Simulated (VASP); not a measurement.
A run of VASP 6.6.1 is set up as follows.

Contents of POSCAR:

```
SrTe
1.0
    4.0879160000      0.0000000000      0.0000000000
    0.0000000000      4.0879160000      0.0000000000
    0.0000000000      0.0000000000      4.0879160000
Sr Te
1 1
Direct
    0.0000000000      0.0000000000      0.0000000000
    0.5000000000      0.5000000000      0.5000000000
```

The input INCAR.step1:

```
SYSTEM = SrTe
PREC     = Accurate       ! precision mode
ENCUT    = 550            ! plane-wave cutoff, eV
ISMEAR   = 0              ! smearing method
SIGMA    = 0.1            ! smearing width, eV
LREAL    = .FALSE.        ! projectors in reciprocal space
LASPH    = .TRUE.         ! aspherical terms in the spheres
NELM     = 120            ! most SCF steps
NBANDS   = 15             ! bands
GGA      = PE             ! functional
ALGO     = Normal         ! electronic algorithm
EDIFF    = 1E-5           ! SCF threshold, eV
LWAVE    = .TRUE.         ! write WAVECAR
LCHARG   = .FALSE.        ! write CHGCAR
GGA_COMPAT= .FALSE.
```

Contents of INCAR.step2:

```
SYSTEM = SrTe
PREC     = Accurate       ! precision mode
ENCUT    = 550            ! plane-wave cutoff, eV
EDIFF    = 1E-6           ! SCF threshold, eV
ISMEAR   = 0              ! smearing method
SIGMA    = 0.1            ! smearing width, eV
LREAL    = .FALSE.        ! projectors in reciprocal space
LASPH    = .TRUE.         ! aspherical terms in the spheres
NELM     = 120            ! most SCF steps
ALGO     = Normal         ! electronic algorithm
ISIF     = 2              ! what is computed and relaxed
LWAVE    = .FALSE.        ! write WAVECAR
LCHARG   = .FALSE.        ! write CHGCAR
METAGGA  = R2SCAN         ! meta-GGA
LMIXTAU  = .TRUE.       
NBANDS   = 15             ! bands
ISTART   = 1            
GGA_COMPAT= .FALSE.
```

File KPOINTS:

```
regular mesh
0
G
  4 4 4
  0 0 0
```

Potentials or basis: VASP PAW PBE potentials, release 64 (Sr_sv, Te).

Run with:

```console
$ cat potpaw_PBE.64/Sr_sv/POTCAR potpaw_PBE.64/Te/POTCAR > POTCAR
$ cp INCAR.step1 INCAR
$ mpirun -np 1 vasp_std > vasp.out
$ cp INCAR.step2 INCAR
$ mpirun -np 1 vasp_std > vasp.out
```

Question: Estimate the band gap on the k mesh.

Answer: 0.88 eV.

Question: What does it give for the pressure?

Answer: 0.1 GPa.

Caveat: the PAW data sets were made with another functional, which shifts forces and pressure a little; spin-orbit coupling is left out, which moves the levels of the heavy elements. A k mesh can miss the band edges.

Cost: the r2SCAN single point behind this (2 atoms in its input) took 82 s of wall time on one MPI rank of Intel Xeon 8259CL. The host was shared, so the time is rough.
